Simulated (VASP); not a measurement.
Here is a VASP 6.6.1 calculation.

Contents of INCAR:

```
SYSTEM = InAs
ALGO = Normal
EDIFF = 1E-6
ENCUT = 520
ISIF = 2
ISMEAR = 0
LASPH = .True.
LCHARG = .False.
LREAL = .False.
LWAVE = .False.
NBANDS = 26
NELM = 100
PREC = Accurate
SIGMA = 0.1
```

Contents of KPOINTS:

```
k-points
0
Gamma
  10 8 10
  0 0 0
```

Contents of POSCAR:

```
InAs
1.0
    4.2897906284      0.0000000000      0.0000000000
    0.0000000000      6.0666800864      0.0000000000
    0.0000000000      0.0000000000      4.2408190829
In As
2 2
Direct
    0.0000000000     -0.0009637161      0.0000000000
    0.5000000000      0.4990362839      0.5000000000
    0.0000000000      0.2509637161      0.5000000000
    0.5000000000      0.7509637161      0.0000000000
```

Potentials or basis: VASP PAW LDA potentials, release 64 (In_d, As).

Launch:

```bash
$ cat potpaw_LDA.64/In_d/POTCAR potpaw_LDA.64/As/POTCAR > POTCAR
$ mpirun -np 1 vasp_std > vasp.out
```

Q: What does it give for the pressure?

A: -0.4 GPa.

Stress tensor (GPa, compression positive):
```
-0.74  0.00  0.00
 0.00 -0.53  0.00
 0.00  0.00  0.13
```

Cost: the LDA single point behind this (4 atoms in its input) needed 2.8 min (wall time) on one MPI rank of Intel Xeon 6975P-C (Granite Rapids). The host was shared, so the time is rough.
